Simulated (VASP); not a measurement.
Write the native input for VASP 6.6.1 that does the following.

```
Task                                : relaxation of the atoms
Functional                          : LDA
Potentials or basis                 : VASP PAW LDA potentials, release 64 (Re, C)
Cutoff                              : 520 eV
k mesh                              : 10 × 10 × 1
Occupations                         : gaussian, width 0.1 eV
Spin                                : no spin polarisation
Dipole correction                   : yes
Atoms held fixed (from 0)           : [0, 1, 2]
Further INCAR settings              : ALGO = Normal; EDIFF = 1e-07; NELMDL = -8; IBRION = 2; EDIFFG = -0.025; NSW = 36
Atoms held along some axes (from 0) : atom 3 along a and b
```

The structure of Re3C lies in POSCAR:

```
Re3C
1.0
    2.7298127531      0.0000000000      0.0000000000
    0.0000000000      2.7298127531      0.0000000000
    0.0000000000      0.0000000000     19.1691617250
Re C
3 1
Selective dynamics
Direct
    0.5000000000      0.5000000000      0.2086684883  F F F
    0.0000000000      0.0000000000      0.3043751591  F F F
    0.5000000000      0.5000000000      0.4000780960  F F F
    0.6666666667      0.6666666667      0.4886028797  F F T
```

The input as run:

INCAR

```
ALGO     = Normal         # electronic algorithm
DIPOL    = 0.5 0.5 0.350
EDIFF    = 1E-7           # SCF threshold, eV
EDIFFG   = -0.025         # ionic threshold
ENCUT    = 520            # plane-wave cutoff, eV
GGA      = CA             # functional
GGA_COMPAT= False        
IBRION   = 2              # ionic algorithm
IDIPOL   = 3            
ISIF     = 2              # what is computed and relaxed
ISMEAR   = 0              # smearing method
LASPH    = True           # aspherical terms in the spheres
LCHARG   = False          # write CHGCAR
LDIPOL   = True         
LREAL    = False          # projectors in reciprocal space
LWAVE    = False          # write WAVECAR
NELM     = 120            # most SCF steps
NELMDL   = -8           
NELMIN   = 4            
NSW      = 36             # ionic steps
PREC     = Accurate       # precision mode
SIGMA    = 0.1            # smearing width, eV
```

KPOINTS

```
k-points
0
Gamma
  10 10 1
```

Potentials or basis: VASP PAW LDA potentials, release 64 (Re, C).

Run with:

```sh
$ cat potpaw_LDA.64/Re/POTCAR potpaw_LDA.64/C/POTCAR > POTCAR
$ mpirun -np 1 vasp_std > vasp.out
```

Results of the run:

```json
{"Energy gained by relaxing": "0.4 meV/atom", "Ionic steps": "2", "Band gap on the k mesh": "zero (an odd number of electrons rules out a gap without spin polarisation)"}
```

Caveat: spin-orbit coupling is left out, which moves the levels of the heavy elements.

It took 4.4 min on 1 thread of Intel(R) Xeon(R) Platinum 8375C CPU @ 2.90GHz (Ice Lake) (shared host), peak memory 0.24 GiB.
